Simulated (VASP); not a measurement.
Br:

```
Br
1.0
     3.20385    1.84974    3.96696
    -3.20385    1.84974    3.96696
     0.00000   -3.69949    3.96696
Br
4
Direct
  0.18477 0.18477 0.18477
  0.81523 0.81523 0.81523
  0.50000 0.50000 0.50000
  0.00000 0.00000 0.00000
```

The cell was generated, and may not be a known phase.

| Property | Result |
| --- | --- |
| Program | VASP 6.6.1 |
| Task | relaxation of cell and atoms |
| Functional | PBE |
| Potentials or basis | VASP PAW PBE potentials, release 64 (Br) |
| Cutoff | 600 eV |
| k mesh | 3 × 3 × 3 |
| Occupations | gaussian, width 0.1 eV |
| Spin | no spin polarisation |

At the start: pressure 7.5 GPa; volume 35.26 Å³/atom.

Question: How do energy, volume and symmetry change on relaxing?

Answer: Over 29 steps the energy falls by 388.3 meV/atom and the volume is 37.41 Å³/atom (+6.1 %); space group R-3m (No. 166, to 0.1 Å) before and after.

The path:
```csv
step,energy change (eV),largest force (eV/Å),pressure (GPa),volume (Å³)
1,0.0000,4.6087,7.52,141.06
2,-0.0661,1.4305,-3.78,174.48
3,-1.1160,0.4255,-1.46,154.73
4,-1.1292,0.2604,-1.13,153.69
5,-1.1337,0.0693,-0.76,152.62
6,-1.1336,0.1124,-0.84,152.85
7,-1.1628,0.1198,-0.80,149.40
8,-1.2449,0.1404,-0.55,139.26
9,-1.2869,0.1906,1.36,119.86
10,-1.3023,0.1666,0.12,128.83
11,-1.3069,0.1738,0.40,126.22
12,-1.3225,0.4519,-0.06,126.76
13,-1.3226,0.4786,-0.10,126.81
14,-1.3326,0.4791,-0.04,126.89
15,-1.3603,0.4714,0.19,127.09
16,-1.3986,0.4111,0.82,127.31
17,-1.4350,0.2537,0.90,129.44
18,-1.4776,0.2263,1.31,134.84
19,-1.5014,0.1556,0.88,138.48
20,-1.5350,0.0173,-0.12,149.75
21,-1.5359,0.0486,-0.27,151.93
22,-1.5399,0.0756,-0.28,151.79
23,-1.5474,0.1526,-0.30,151.32
24,-1.5409,0.2910,-0.24,150.26
25,-1.5487,0.1849,-0.29,151.07
26,-1.5522,0.0998,-0.04,150.02
27,-1.5528,0.0471,0.12,149.39
28,-1.5528,0.0443,0.12,149.35
29,-1.5533,0.0366,0.15,149.66
```

Final structure:
```cif
data_structure
_symmetry_space_group_name_H-M 'P 1'
_symmetry_Int_Tables_number 1
_cell_length_a 6.2700
_cell_length_b 6.2700
_cell_length_c 6.2700
_cell_angle_alpha 53.949
_cell_angle_beta 53.949
_cell_angle_gamma 53.949
_cell_volume 149.66
loop_
_atom_site_label
_atom_site_type_symbol
_atom_site_fract_x
_atom_site_fract_y
_atom_site_fract_z
_atom_site_occupancy
Br1 Br 0.15776 0.15776 0.15776 1
Br2 Br 0.84224 0.84224 0.84224 1
Br3 Br 0.50000 0.50000 0.50000 1
Br4 Br 0.00000 0.00000 0.00000 1
```

Caveat: the k points lie up to 0.44 Å⁻¹ apart in the final cell, too coarse for converged energies and pressures of a metal; a cell axis changed by over 15 % at a fixed basis, so the end point is rough.

Cost: the PBE cell relaxation behind this (4 atoms in its input) needed 17 min of wall time on one MPI rank of Intel Xeon 8259CL. Launch command: `mpirun -np 1 vasp_std > vasp.out`. The host was shared, so the time is rough.
